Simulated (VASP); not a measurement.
Crystal: HfCuP2.

```
CELL_PARAMETERS angstrom
4.04502 0.00000 0.00000
-2.02251 3.50309 0.00000
0.00000 0.00000 5.09783
ATOMIC_POSITIONS crystal
Hf 0.00000 0.00000 0.50000
Cu 0.00000 0.00000 0.00000
P 0.33333 0.66667 0.00000
P 0.66667 0.33333 0.00000
```

The cell was generated, and may not be a known phase.

| Item | Value |
| --- | --- |
| Program | VASP 6.6.1 |
| Task | relaxation of cell and atoms |
| Functional | PBE |
| Potentials or basis | VASP PAW PBE potentials, release 64 (Hf_pv, Cu, P) |
| Cutoff | 600 eV |
| k mesh | 6 × 6 × 4 |
| Occupations | gaussian, width 0.1 eV |
| Spin | no spin polarisation |

At the start: pressure 6.6 GPa; volume 18.06 Å³/atom.

Q: How do energy, volume and symmetry change on relaxing?

A: Over 5 steps the energy falls by 41.3 meV/atom and the volume is 19.06 Å³/atom (+5.6 %); space group P6/mmm (No. 191, to 0.1 Å) before and after.

Step by step:
| step | energy change (eV) | largest force (eV/Å) | pressure (GPa) | volume (Å³) |
| --- | --- | --- | --- | --- |
| 1 | 0.0000 | 0.0000 | 6.56 | 72.24 |
| 2 | -0.1149 | 0.0000 | -3.75 | 80.13 |
| 3 | -0.1607 | 0.0000 | -0.78 | 77.07 |
| 4 | -0.1607 | 0.0000 | -0.63 | 76.97 |
| 5 | -0.1650 | 0.0000 | 0.13 | 76.25 |

Final structure:
```
Hf Cu P
1.0
     4.18767    0.00000    0.00000
    -2.09383    3.62663    0.00000
     0.00000    0.00000    5.02051
Hf Cu P
1 1 2
Cartesian
  0.0000 0.0000 2.5103
  0.0000 0.0000 5.0205
  0.0000 2.4178 5.0205
  2.0938 1.2089 0.0000
```

Caveat: an odd number of electrons without spin polarisation forces a metal; a magnetic or distorted state may lie lower.

The PBE cell relaxation behind this (4 atoms in its input) needed 1.9 min of wall time on one MPI rank of Intel Xeon (Emerald Rapids). The command was `mpirun -np 1 vasp_std > vasp.out`. The host was shared, so the time is rough.
